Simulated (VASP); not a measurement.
# CsBr (Pm-3m) in VASP: a series of runs

Runs on CsBr. Level: LDA. Tasks: single point.

All numbers are computed with VASP 6.6.1; they aren't measurements. Logs are shortened: lines on timing, memory, paths and dates and some standing lists are left out, and cuts for length are marked.

## 1. The cell of the first run

It takes space group Pm-3m (No. 221, cubic). Conventional cell: a = 4.297 Å, b = 4.297 Å, c = 4.297 Å, α = 90.00°, β = 90.00°, γ = 90.00°. Cs (site symmetry m-3m) has 8 Br at 3.72 Å and 6 Cs at 4.30 Å within 4.9 Å. Br (site symmetry m-3m) has 8 Cs at 3.72 Å and 6 Br at 4.30 Å within 4.9 Å.

## 2. Single point, LDA

The input, INCAR:

```
PREC = Accurate ; ENCUT = 500
EDIFF = 1E-6 ; ISMEAR = -1
SIGMA = 0.05 ; LREAL = False
LASPH = True ; NELM = 120
ALGO = Normal ; ISIF = 2
LWAVE = False ; LCHARG = False
NBANDS = 15 ; GGA_COMPAT = False
```

The input, KPOINTS:

```
Automatic mesh
0
Gamma
  6 6 6
```

The input, POSCAR:

```
CsBr
1.0
    4.2965903236      0.0000000000      0.0000000000
    0.0000000000      4.2965903236      0.0000000000
    0.0000000000      0.0000000000      4.2965903236
Cs Br
1 1
Direct
    0.0000000000      0.0000000000      0.0000000000
    0.5000000000      0.5000000000      0.5000000000
```

Potentials or basis: VASP PAW LDA potentials, release 64 (Cs_sv, Br).

Started as:

```
> cat potpaw_LDA.64/Cs_sv/POTCAR potpaw_LDA.64/Br/POTCAR > POTCAR
> mpirun -np 1 vasp_std > vasp.out
```

OUTCAR:

```text
PREC = Accurate
   ENCUT = 500
   EDIFF = 1E-6
   ISMEAR = -1
   LREAL = False
   LASPH = True
   NELM = 120
   ISIF = 2

 ion  position               nearest neighbor table
   1  0.000  0.000  0.000-
   2  0.500  0.500  0.500-

  LATTYP: Found a simple cubic cell.
 ALAT       =     4.2965903236

  Lattice vectors:

 A1 = (   4.2965903236,   0.0000000000,   0.0000000000)
 A2 = (   0.0000000000,   4.2965903236,   0.0000000000)
 A3 = (   0.0000000000,   0.0000000000,   4.2965903236)

Analysis of symmetry for initial positions (statically):
=====================================================================
 Subroutine PRICEL returns:
 Original cell was already a primitive cell.

 Routine SETGRP: Setting up the symmetry group for a
 simple cubic supercell.

 Subroutine GETGRP returns: Found 48 space group operations
 (whereof 48 operations were pure point group operations)
 out of a pool of 48 trial point group operations.

The static configuration has the point symmetry O_h .

Analysis of symmetry for dynamics (positions and initial velocities):
=====================================================================
 Subroutine PRICEL returns:
 Original cell was already a primitive cell.

 Routine SETGRP: Setting up the symmetry group for a
 simple cubic supercell.

 Subroutine GETGRP returns: Found 48 space group operations
 (whereof 48 operations were pure point group operations)
 out of a pool of 48 trial point group operations.

The dynamic configuration has the point symmetry O_h .

 Subroutine INISYM returns: Found 48 space group operations
 (whereof 48 operations are pure point group operations),
 and found     1 'primitive' translations

----------------------------------------------------------------------------------------

                                     Primitive cell

  volume of cell :      79.3180

  direct lattice vectors                    reciprocal lattice vectors
     4.296590324  0.000000000  0.000000000     0.232742692  0.000000000  0.000000000
     0.000000000  4.296590324  0.000000000     0.000000000  0.232742692  0.000000000
     0.000000000  0.000000000  4.296590324     0.000000000  0.000000000  0.232742692

  length of vectors
     4.296590324  4.296590324  4.296590324     0.232742692  0.232742692  0.232742692

  position of ions in fractional coordinates (direct lattice)
     0.000000000  0.000000000  0.000000000
     0.500000000  0.500000000  0.500000000

  ion indices of the primitive-cell ions
   primitive index   ion index
                 1           1
                 2           2

----------------------------------------------------------------------------------------

 KPOINTS: Automatic mesh

Automatic generation of k-mesh.
 Grid dimensions read from file:
 generate k-points for:    6    6    6

 Generating k-lattice:

  Cartesian coordinates                     Fractional coordinates (reciprocal lattice)
     0.038790449  0.000000000  0.000000000     0.166666667  0.000000000  0.000000000
     0.000000000  0.038790449  0.000000000     0.000000000  0.166666667  0.000000000
     0.000000000  0.000000000  0.038790449     0.000000000  0.000000000  0.166666667

  Length of vectors
     0.038790449  0.038790449  0.038790449

  Shift w.r.t. Gamma in fractional coordinates (k-lattice)
     0.000000000  0.000000000  0.000000000

 Subroutine IBZKPT returns following result:
 ===========================================

 Found     20 irreducible k-points:

 Following reciprocal coordinates:
            Coordinates               Weight
  0.000000  0.000000  0.000000      1.000000
  0.166667  0.000000  0.000000      6.000000
  0.333333  0.000000  0.000000      6.000000
  0.500000  0.000000  0.000000      3.000000
  0.166667  0.166667  0.000000     12.000000
  0.333333  0.166667  0.000000     24.000000
[... 12 lines left out ...]
  0.500000  0.500000  0.333333      6.000000
  0.500000  0.500000  0.500000      1.000000
   k-points           NKPTS =     20   k-points in BZ     NKDIM =     20   number of bands    NBANDS=     15
   number of dos      NEDOS =    301   number of ions     NIONS =      2
   total plane-waves  NPLWV =  32768
   dimension x,y,z NGX =    32 NGY =   32 NGZ =   32
   dimension x,y,z NGXF=    64 NGYF=   64 NGZF=   64
   ions per type =               1   1
   NGX,Y,Z   is equivalent  to a cutoff of  12.38, 12.38, 12.38 a.u.
   NGXF,Y,Z  is equivalent  to a cutoff of  24.76, 24.76, 24.76 a.u.
 SYSTEM =  unknown system
   PREC   = accura    normal or accurate (medium, high low for compatibility)
   ISTART =      0    job   : 0-new  1-cont  2-samecut
   ICHARG =      2    charge: 1-file 2-atom 10-const
   ISPIN  =      1    spin polarized calculation?
   LNONCOLLINEAR =      F non collinear calculations
   LSORBIT =      F    spin-orbit coupling
   LASPH  =      T    aspherical Exc in radial PAW
   ENCUT  =  500.0 eV  36.75 Ry    6.06 a.u.   7.83  7.83  7.83*2*pi/ulx,y,z
   NELM   =    120;   NELMIN=  2; NELMDL= -5     # of ELM steps
   EDIFF  = 0.1E-05   stopping-criterion for ELM
   LREAL  =      F    real-space projection
   EDIFFG = 0.1E-04   stopping-criterion for IOM
   NSW    =      0    number of steps for IOM
   IBRION =     -1    ionic relax: 0-MD 1-quasi-New 2-CG
   NFREE  =      0    steps in history (QN), initial steepest desc. (CG)
   ISIF   =      2    stress and relaxation
   ISYM   =      2    0-nonsym 1-usesym 2-fastsym
   POTIM  = 0.5000    time-step for ionic-motion
   TEBEG  =    0.0;   TEEND  =   0.0 temperature during run
   PSTRESS=    0.0 pullay stress
   NELECT =      16.0000    total number of electrons
   NUPDOWN=      -1.0000    fix difference up-down
   EMIN   =  10.00;   EMAX   =-10.00  energy-range for DOS
   EFERMI =   0.00;   METHOD = LEGACY
   ISMEAR =    -1;   SIGMA  =   0.05  broadening in eV -4-tet -1-fermi 0-gaus
   EFERMI_NEDOS =   21; number of points for ismear=-14 and -15
   IALGO  =     38    algorithm
   IMIX   =      4    mixing-type and parameters
     AMIX     =   0.40;   BMIX     =  1.00
     AMIX_MAG =   1.60;   BMIX_MAG =  1.00
  volume/ion in A,a.u.               =      39.66       267.63
  Fermi-wavevector in a.u.,A,eV,Ry     =   0.960117  1.814358 12.542189  0.921825
  Thomas-Fermi vector in A             =   2.089373
   LORBIT       =      0    0 simple, 1 ext, 2 COOP (PROOUT), +10 PAW based schemes
   GGA     = CA    functional components
   LHFCALC =     F    Hartree Fock is set to
   AEXX    =    0.0000 exact exchange contribution
   IVDW    =     0    specifies the selected vdW correction
   LEPSILON=     F    determine dielectric tensor
   LRPA    =     F    only Hartree local field effects (RPA)
 non-spin polarized calculation
  energy-cutoff  :      500.00
  volume of cell :       79.32
 maximum number of plane-waves:      2040
 NGX is ok and might be reduce to    32
   NGX = 15   NGY = 15   NGZ = 15

 number of electron      15.9999999 magnetization

 Free energy of the ion-electron system (eV)
  ---------------------------------------------------
  ext. energy  EPLUGINS =         0.00000000
  ---------------------------------------------------
  free energy    TOTEN  =        -6.74643996 eV

  energy without entropy =       -6.74643996  energy(sigma->0) =       -6.74643996

 E-fermi :   0.6922     XC(G=0):  -8.3837

 val. band max:       -0.4482602318   @ k =   0.5000   0.5000   0.0000
 cond. band min:       3.6666726169   @ k =   0.0000   0.0000   0.0000
 fundamental gap:      4.1149328487
 Fermi energy:         0.6921972584

 k-point     1 :       0.0000    0.0000    0.0000
  band No.  band energies     occupation
      1     -20.1748      2.00000
      2     -12.8322      2.00000
      3      -6.7661      2.00000
      4      -6.7661      2.00000
      5      -6.7661      2.00000
      6      -0.4491      2.00000
      7      -0.4491      2.00000
      8      -0.4491      2.00000
      9       3.6667      0.00000
     10       4.2302      0.00000
     11       4.2302      0.00000
     12       8.5682      0.00000
     13       8.5682      0.00000
     14       8.5682      0.00000
     15      11.4959      0.00000

 k-point     2 :       0.1667    0.0000    0.0000
  band No.  band energies     occupation
      1     -20.1614      2.00000
      2     -12.8355      2.00000
      3      -6.8776      2.00000
      4      -6.7392      2.00000
      5      -6.7392      2.00000
      6      -0.8861      2.00000
      7      -0.5017      2.00000
      8      -0.5017      2.00000
      9       4.3419      0.00000
     10       4.4087      0.00000
     11       4.8458      0.00000
     12       8.4024      0.00000
     13       8.4024      0.00000
     14       8.7111      0.00000
     15      10.0574      0.00000

 k-point     3 :       0.3333    0.0000    0.0000
  band No.  band energies     occupation
      1     -20.1341      2.00000
      2     -12.8440      2.00000
      3      -7.0786      2.00000
      4      -6.6839      2.00000
      5      -6.6839      2.00000
      6      -1.5546      2.00000
      7      -0.6110      2.00000
      8      -0.6110      2.00000
      9       4.8817      0.00000
     10       5.7121      0.00000
     11       6.2176      0.00000
     12       8.2609      0.00000
     13       8.2609      0.00000
     14       8.4101      0.00000
     15       9.0638      0.00000

 k-point     4 :       0.5000    0.0000    0.0000
  band No.  band energies     occupation
      1     -20.1204      2.00000
      2     -12.8492      2.00000
      3      -7.1693      2.00000
      4      -6.6556      2.00000
      5      -6.6556      2.00000
      6      -1.8319      2.00000
      7      -0.6676      2.00000
      8      -0.6676      2.00000
      9       5.2473      0.00000
     10       6.5792      0.00000
     11       6.9812      0.00000
     12       7.6381      0.00000
     13       8.2856      0.00000
     14       8.2856      0.00000
     15       9.2974      0.00000
[... 235 lines left out ...]
 k-point    18 :       0.5000    0.3333    0.3333
  band No.  band energies     occupation
      1     -20.0522      2.00000
      2     -12.6942      2.00000
      3      -7.2580      2.00000
      4      -7.1193      2.00000
      5      -7.0620      2.00000
      6      -1.4469      2.00000
      7      -1.4259      2.00000
      8      -1.1487      2.00000
      9       6.3402      0.00000
     10       6.5057      0.00000
     11       7.2310      0.00000
     12       7.5315      0.00000
     13       8.1661      0.00000
     14       8.8828      0.00000
     15      10.9843      0.00000

 k-point    19 :       0.5000    0.5000    0.3333
  band No.  band energies     occupation
      1     -20.0410      2.00000
      2     -12.6715      2.00000
      3      -7.2367      2.00000
      4      -7.2367      2.00000
      5      -7.0466      2.00000
      6      -1.5094      2.00000
      7      -1.5094      2.00000
      8      -1.4141      2.00000
      9       6.9206      0.00000
     10       6.9516      0.00000
     11       7.2053      0.00000
     12       7.2053      0.00000
     13       9.0999      0.00000
     14       9.0999      0.00000
     15      10.8145      0.00000

 k-point    20 :       0.5000    0.5000    0.5000
  band No.  band energies     occupation
      1     -20.0299      2.00000
      2     -12.6517      2.00000
      3      -7.1859      2.00000
      4      -7.1859      2.00000
      5      -7.1859      2.00000
      6      -1.6637      2.00000
      7      -1.6637      2.00000
      8      -1.6637      2.00000
      9       7.6932      0.00000
     10       7.6932      0.00000
     11       7.6932      0.00000
     12       8.4256      0.00000
     13       8.4256      0.00000
     14       8.4256      0.00000
     15      10.8705      0.00000

------------------------ aborting loop because EDIFF is reached ----------------------------------------

  FORCE on cell =-STRESS in cart. coord.  units (eV):
  Direction    XX          YY          ZZ          XY          YZ          ZX
  --------------------------------------------------------------------------------------
  -------------------------------------------------------------------------------------
  Total       -0.8444488     -0.8444488     -0.8444488      0.0000000      0.0000000     -0.0000000
  in kB      -17.0573698    -17.0573698    -17.0573698      0.0000000      0.0000000     -0.0000000
  external PRESSURE =     -17.0573698 kB  Pullay stress =       0.0000000 kB

 VOLUME and BASIS-vectors are now :
 -----------------------------------------------------------------------------
  energy-cutoff  :      500.00
  volume of cell :       79.32
      direct lattice vectors                 reciprocal lattice vectors
     4.296590324  0.000000000  0.000000000     0.232742692  0.000000000  0.000000000
     0.000000000  4.296590324  0.000000000     0.000000000  0.232742692  0.000000000
     0.000000000  0.000000000  4.296590324     0.000000000  0.000000000  0.232742692

 POSITION                                       TOTAL-FORCE (eV/Angst)
 -----------------------------------------------------------------------------------
      0.00000      0.00000      0.00000         0.000000      0.000000      0.000000
      2.14830      2.14830      2.14830         0.000000      0.000000      0.000000
 -----------------------------------------------------------------------------------
    total drift:                                0.000000      0.000000     -0.000000

  FREE ENERGIE OF THE ION-ELECTRON SYSTEM (eV)
  ---------------------------------------------------
  free  energy   TOTEN  =        -6.7464399600 eV

  energy  without entropy=       -6.7464399599  energy(sigma->0) =       -6.74643996
```

It took 21 s on 1 thread of Intel Xeon Platinum 8259CL at 2.50GHz (Skylake/Cascade Lake), shared host; peak memory 0.16 GiB.

What came out:

```yaml
Free_energy: -6.7464 eV
Pressure: -1.7 GPa
Band_gap_on_the_k_mesh: 4.12 eV
```

Levels at points of the mesh, in eV from the valence-band top:
```
           k point  band 6  band 7  band 8  band 9  band 10  band 11
(0.00, 0.00, 0.00)    0.00    0.00    0.00    4.12     4.68     4.68
(0.50, 0.00, 0.00)   -1.38   -0.22   -0.22    5.70     7.03     7.43
(0.50, 0.50, 0.00)   -0.59   -0.59    0.00    4.98     5.26     7.07
(0.50, 0.50, 0.50)   -1.22   -1.22   -1.22    8.14     8.14     8.14
```

Caveat: spin-orbit coupling is left out, which moves the levels of the heavy elements.

## 3. Single point, LDA (40.47 Å³/atom)

This run uses another cell than the first one, of 40.47 Å³/atom.

The input, INCAR:

```
SYSTEM = CsBr
ALGO     = Normal         ! electronic algorithm
EDIFF    = 1E-6           ! SCF threshold, eV
ENCUT    = 500            ! plane-wave cutoff, eV
GGA_COMPAT= .FALSE.      
ISIF     = 2              ! what is computed and relaxed
ISMEAR   = -1             ! smearing method
LASPH    = .TRUE.         ! aspherical terms in the spheres
LCHARG   = .FALSE.        ! write CHGCAR
LREAL    = .FALSE.        ! projectors in reciprocal space
LWAVE    = .FALSE.        ! write WAVECAR
NBANDS   = 15             ! bands
NELM     = 120            ! most SCF steps
PREC     = Accurate       ! precision mode
SIGMA    = 0.05           ! smearing width, eV
```

The input, KPOINTS:

```
k-points
0
G
  6 6 6
  0 0 0
```

The input, POSCAR:

```
CsBr
1.0
    4.3256222200      0.0000000000      0.0000000000
    0.0000000000      4.3256222200      0.0000000000
    0.0000000000      0.0000000000      4.3256222200
Cs Br
1 1
Direct
    0.0000000000      0.0000000000      0.0000000000
    0.5000000000      0.5000000000      0.5000000000
```

Potentials or basis: VASP PAW LDA potentials, release 64 (Cs_sv, Br).

Started as:

```
> cat potpaw_LDA.64/Cs_sv/POTCAR potpaw_LDA.64/Br/POTCAR > POTCAR
> mpirun -np 1 vasp_std > vasp.out
```

Run time: 20 s. Hardware: 1 thread of Intel Xeon Platinum 8259CL at 2.50GHz (Skylake/Cascade Lake), shared host; peak memory 0.16 GiB.

It converged, with:

* Free energy: -6.7282 eV
* Pressure: -1.9 GPa
* Band gap on the k mesh: 4.03 eV (least direct gap 4.04 eV)

Levels at points of the mesh, in eV from the valence-band top:
```
           k point  band 6  band 7  band 8  band 9  band 10  band 11
(0.00, 0.00, 0.00)   -0.01   -0.01   -0.01    4.03     4.70     4.70
(0.50, 0.00, 0.00)   -1.35   -0.21   -0.21    5.69     6.92     7.31
(0.50, 0.50, 0.00)   -0.59   -0.59    0.00    4.97     5.24     7.04
(0.50, 0.50, 0.50)   -1.17   -1.17   -1.17    8.04     8.04     8.04
```

Caveat: spin-orbit coupling is left out, which moves the levels of the heavy elements.

## 4. Single point, LDA (41.28 Å³/atom)

This run uses another cell than the first one, of 41.28 Å³/atom.

The input, INCAR:

```
SYSTEM = CsBr
PREC     = Accurate       ! precision mode
ENCUT    = 500            ! plane-wave cutoff, eV
EDIFF    = 1E-6           ! SCF threshold, eV
ISMEAR   = -1             ! smearing method
SIGMA    = 0.05           ! smearing width, eV
LREAL    = .False.        ! projectors in reciprocal space
LASPH    = .True.         ! aspherical terms in the spheres
NELM     = 120            ! most SCF steps
ALGO     = Normal         ! electronic algorithm
ISIF     = 2              ! what is computed and relaxed
LWAVE    = .False.        ! write WAVECAR
LCHARG   = .True.         ! write CHGCAR
GGA      = CA             ! functional
LELF     = .True.         ! ELF
LVHAR    = .True.       
NBANDS   = 15             ! bands
GGA_COMPAT= .False.
```

The input, KPOINTS:

```
Automatic mesh
0
Gamma
  6 6 6
  0 0 0
```

The input, POSCAR:

```
CsBr
1.0
    4.3542695596      0.0000000000      0.0000000000
    0.0000000000      4.3542695596      0.0000000000
    0.0000000000      0.0000000000      4.3542695596
Cs Br
1 1
Direct
    0.0000000000      0.0000000000      0.0000000000
    0.5000000000      0.5000000000      0.5000000000
```

Started as:

```
> cat potpaw_LDA.64/Cs_sv/POTCAR potpaw_LDA.64/Br/POTCAR > POTCAR
> mpirun -np 1 vasp_std > vasp.out
```

It took 20 s on 1 thread of Intel Xeon Platinum 8259CL at 2.50GHz (Skylake/Cascade Lake), shared host; peak memory 0.16 GiB.

The run converged. Its results:

```
Free energy            : -6.7080 eV
Pressure               : -2.1 GPa
Band gap on the k mesh : 3.96 eV (least direct gap 3.97 eV)
```

Levels at points of the mesh, in eV from the valence-band top:
```tsv
k point	band 6	band 7	band 8	band 9	band 10	band 11
(0.00, 0.00, 0.00)	-0.02	-0.02	-0.02	3.96	4.71	4.71
(0.50, 0.00, 0.00)	-1.31	-0.20	-0.20	5.68	6.82	7.19
(0.50, 0.50, 0.00)	-0.58	-0.58	0.00	4.95	5.22	7.02
(0.50, 0.50, 0.50)	-1.13	-1.13	-1.13	7.95	7.95	7.95
```

Caveat: spin-orbit coupling is left out, which moves the levels of the heavy elements.

## 5. The runs side by side

```csv
cell,gap on the mesh (eV),pressure (GPa)
"a = 4.297 Å, 2 atoms",4.12,-1.7
"a = 4.326 Å, 2 atoms",4.03,-1.9
"a = 4.354 Å, 2 atoms",3.96,-2.1
```

Alike in all rows: task single point; level LDA; potentials or basis VASP PAW LDA potentials, release 64 (Cs_sv, Br); no spin polarisation; k mesh 6 × 6 × 6; cutoff (eV) 500; smearing fermi-dirac 0.05 eV.

Caveats: spin-orbit coupling is left out, which moves the levels of the heavy elements.

Absolute energies hang on the potentials; compare differences alone.
